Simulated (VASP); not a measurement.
# GaSb3 (Fm-3m) in VASP: single point with PBEsol+D3(BJ)

Aim: the single point of GaSb3 with PBEsol+D3(BJ).

All numbers are computed with VASP 6.6.1; they aren't measurements. Logs are shortened: lines on timing, memory, paths and dates and some standing lists are left out, and cuts for length are marked.

### Step 1. The cell of the first run

Symmetry: Fm-3m, No. 225, cubic system. Conventional cell: a = 7.461 Å, b = 7.461 Å, c = 7.461 Å, α = 90.00°, β = 90.00°, γ = 90.00°. Ga (site symmetry m-3m) has 14 Sb at 3.23 to 3.73 Å within 4.3 Å. Within 4.3 Å of Sb (site symmetry -43m) lie 4 Ga at 3.23 Å and 10 Sb at 3.23 to 3.73 Å. Within 4.3 Å of Sb (site symmetry m-3m) lie 8 Sb at 3.23 Å and 6 Ga at 3.73 Å.

### Step 2. Single point, PBEsol+D3(BJ)

Contents of INCAR:

```
PREC     = Accurate       # precision mode
ENCUT    = 500            # plane-wave cutoff, eV
EDIFF    = 1E-6           # SCF threshold, eV
ISMEAR   = 0              # smearing method
SIGMA    = 0.1            # smearing width, eV
LREAL    = False          # projectors in reciprocal space
LASPH    = True           # aspherical terms in the spheres
NELM     = 120            # most SCF steps
ALGO     = Normal         # electronic algorithm
ISIF     = 2              # what is computed and relaxed
LWAVE    = False          # write WAVECAR
LCHARG   = True           # write CHGCAR
GGA      = PS             # functional
IVDW     = 12             # dispersion correction
LELF     = True           # ELF
LVHAR    = True         
NBANDS   = 22             # bands
GGA_COMPAT= False
```

Contents of KPOINTS:

```
Automatic mesh
0
Gamma
  4 4 4
```

Contents of POSCAR:

```
GaSb3
1.0
    0.0000000000      3.7305950000      3.7305950000
    3.7305950000      0.0000000000      3.7305950000
    3.7305950000      3.7305950000      0.0000000000
Ga Sb
1 3
Direct
    0.0000000000      0.0000000000      0.0000000000
    0.2500000000      0.2500000000      0.2500000000
    0.7500000000      0.7500000000      0.7500000000
    0.5000000000      0.5000000000      0.5000000000
```

Potentials or basis: VASP PAW PBE potentials, release 64 (Ga_d, Sb).

Started as:

```sh
cat potpaw_PBE.64/Ga_d/POTCAR potpaw_PBE.64/Sb/POTCAR > POTCAR
mpirun -np 1 vasp_std > vasp.out
```

OUTCAR:

```text
PREC = Accurate
   ENCUT = 500
   EDIFF = 1E-6
   ISMEAR = 0
   LREAL = False
   LASPH = True
   NELM = 120
   ISIF = 2
   GGA = PS
   IVDW = 12
 IVDW          = 12

 ion  position               nearest neighbor table
   1  0.000  0.000  0.000-   3 3.23   3 3.23   3 3.23   2 3.23   3 3.23   2 3.23   2 3.23   2 3.23

   2  0.250  0.250  0.250-   1 3.23   1 3.23   1 3.23   1 3.23   4 3.23   4 3.23   4 3.23   4 3.23
                             3 3.73   3 3.73   3 3.73   3 3.73   3 3.73   3 3.73
   3  0.750  0.750  0.750-   4 3.23   4 3.23   4 3.23   1 3.23   4 3.23   1 3.23   1 3.23   1 3.23
                             2 3.73   2 3.73   2 3.73   2 3.73   2 3.73   2 3.73
   4  0.500  0.500  0.500-   2 3.23   2 3.23   2 3.23   2 3.23   3 3.23   3 3.23   3 3.23   3 3.23

  LATTYP: Found a face centered cubic cell.
 ALAT       =     7.4611900000

  Lattice vectors:

 A1 = (   0.0000000000,   3.7305950000,   3.7305950000)
 A2 = (   3.7305950000,   0.0000000000,   3.7305950000)
 A3 = (   3.7305950000,   3.7305950000,   0.0000000000)

Analysis of symmetry for initial positions (statically):
=====================================================================
 Subroutine PRICEL returns:
 Original cell was already a primitive cell.

 Routine SETGRP: Setting up the symmetry group for a
 face centered cubic supercell.

 Subroutine GETGRP returns: Found 48 space group operations
 (whereof 48 operations were pure point group operations)
 out of a pool of 48 trial point group operations.

The static configuration has the point symmetry O_h .

Analysis of symmetry for dynamics (positions and initial velocities):
=====================================================================
 Subroutine PRICEL returns:
 Original cell was already a primitive cell.

 Routine SETGRP: Setting up the symmetry group for a
 face centered cubic supercell.

 Subroutine GETGRP returns: Found 48 space group operations
 (whereof 48 operations were pure point group operations)
 out of a pool of 48 trial point group operations.

The dynamic configuration has the point symmetry O_h .

 Subroutine INISYM returns: Found 48 space group operations
 (whereof 48 operations are pure point group operations),
 and found     1 'primitive' translations

----------------------------------------------------------------------------------------

                                     Primitive cell
[... 77 lines left out ...]
   NELM   =    120;   NELMIN=  2; NELMDL= -5     # of ELM steps
   EDIFF  = 0.1E-05   stopping-criterion for ELM
   LREAL  =      F    real-space projection
   EDIFFG = 0.1E-04   stopping-criterion for IOM
   NSW    =      0    number of steps for IOM
   IBRION =     -1    ionic relax: 0-MD 1-quasi-New 2-CG
   NFREE  =      0    steps in history (QN), initial steepest desc. (CG)
   ISIF   =      2    stress and relaxation
   ISYM   =      2    0-nonsym 1-usesym 2-fastsym
   POTIM  = 0.5000    time-step for ionic-motion
   TEBEG  =    0.0;   TEEND  =   0.0 temperature during run
   PSTRESS=    0.0 pullay stress
   NELECT =      28.0000    total number of electrons
   NUPDOWN=      -1.0000    fix difference up-down
   EMIN   =  10.00;   EMAX   =-10.00  energy-range for DOS
   EFERMI =   0.00;   METHOD = LEGACY
   ISMEAR =     0;   SIGMA  =   0.10  broadening in eV -4-tet -1-fermi 0-gaus
   EFERMI_NEDOS =   21; number of points for ismear=-14 and -15
   IALGO  =     38    algorithm
   IMIX   =      4    mixing-type and parameters
     AMIX     =   0.40;   BMIX     =  1.00
     AMIX_MAG =   1.60;   BMIX_MAG =  1.00
  volume/ion in A,a.u.               =      25.96       175.19
  Fermi-wavevector in a.u.,A,eV,Ry     =   1.057644  1.998657 15.219617  1.118610
  Thomas-Fermi vector in A             =   2.192924
   LORBIT       =      0    0 simple, 1 ext, 2 COOP (PROOUT), +10 PAW based schemes
   GGA     = PS    functional components
   LHFCALC =     F    Hartree Fock is set to
   AEXX    =    0.0000 exact exchange contribution
   IVDW    =    12    specifies the selected vdW correction
   LEPSILON=     F    determine dielectric tensor
   LRPA    =     F    only Hartree local field effects (RPA)
 non-spin polarized calculation
 Gauss-broadening in eV      SIGMA  =   0.10
  energy-cutoff  :      500.00
  volume of cell :      103.84
 maximum number of plane-waves:      2685
 NGX is ok and might be reduce to    40

 number of electron      28.0000014 magnetization

 Free energy of the ion-electron system (eV)
  ---------------------------------------------------
  ext. energy  EPLUGINS =         0.00000000
  ---------------------------------------------------
  free energy    TOTEN  =       -16.06175046 eV

  energy without entropy =      -16.02924683  energy(sigma->0) =      -16.04549864

 E-fermi :   7.3341     XC(G=0): -10.3080

 val. band max:        7.2501760194   @ k =   0.5000   0.0000   0.0000
 cond. band min:       7.3575213238   @ k =   0.5000   0.2500   0.0000
 fundamental gap:      0.1073453044
 Fermi energy:         7.3341143192

 k-point     1 :       0.0000    0.0000    0.0000
  band No.  band energies     occupation
      1      -7.4597      2.00000
      2      -7.4597      2.00000
      3      -7.4597      2.00000
      4      -7.4468      2.00000
      5      -7.4468      2.00000
      6      -5.1586      2.00000
[... 189 lines left out ...]
     21      11.3332      0.00000
     22      15.4170      0.00000

------------------------ aborting loop because EDIFF is reached ----------------------------------------

 Edisp (eV)   -1.74104

 E8    (eV) :    -1.1961

  FORCE on cell =-STRESS in cart. coord.  units (eV):
  Direction    XX          YY          ZZ          XY          YZ          ZX
  --------------------------------------------------------------------------------------
  -------------------------------------------------------------------------------------
  Total      -5.27788    -5.27788    -5.27788     0.00000    -0.00000     0.00000
  in kB     -81.43399   -81.43399   -81.43399     0.00000    -0.00000     0.00000
  external pressure =      -81.43 kB  Pullay stress =        0.00 kB

 VOLUME and BASIS-vectors are now :
 -----------------------------------------------------------------------------
  energy-cutoff  :      500.00
  volume of cell :      103.84
      direct lattice vectors                 reciprocal lattice vectors
     0.000000000  3.730595000  3.730595000    -0.134026878  0.134026878  0.134026878
     3.730595000  0.000000000  3.730595000     0.134026878 -0.134026878  0.134026878
     3.730595000  3.730595000  0.000000000     0.134026878  0.134026878 -0.134026878

 POSITION                                       TOTAL-FORCE (eV/Angst)
 -----------------------------------------------------------------------------------
      0.00000      0.00000      0.00000         0.000000      0.000000      0.000000
      1.86530      1.86530      1.86530         0.000000      0.000000      0.000000
      5.59589      5.59589      5.59589        -0.000000     -0.000000     -0.000000
      3.73060      3.73060      3.73060         0.000000      0.000000      0.000000
 -----------------------------------------------------------------------------------
    total drift:                               -0.000000      0.000000      0.000000

  FREE ENERGIE OF THE ION-ELECTRON SYSTEM (eV)
  ---------------------------------------------------
  free  energy   TOTEN  =       -17.8027900811 eV

  energy  without entropy=      -17.7702864540  energy(sigma->0) =      -17.78653827
```

Run time: 16 s. Hardware: 1 thread of Intel Xeon 8481C, shared host; peak memory 0.25 GiB.

What came out:

```
Free energy                : -17.8028 eV
Pressure                   : -8.1 GPa
Band gap on the k mesh     : zero (bands 14 and 15 overlap by 3.80 eV)
Dispersion energy per atom : -0.435 eV
```

Caveat: the k points lie up to 0.36 Å⁻¹ apart, too coarse for converged energies and pressures of a metal; the PAW data sets were made with another functional, which shifts forces and pressure a little; spin-orbit coupling is left out, which moves the levels of the heavy elements.

The gap in the log of VASP goes by the Fermi energy; the results here count the filled bands.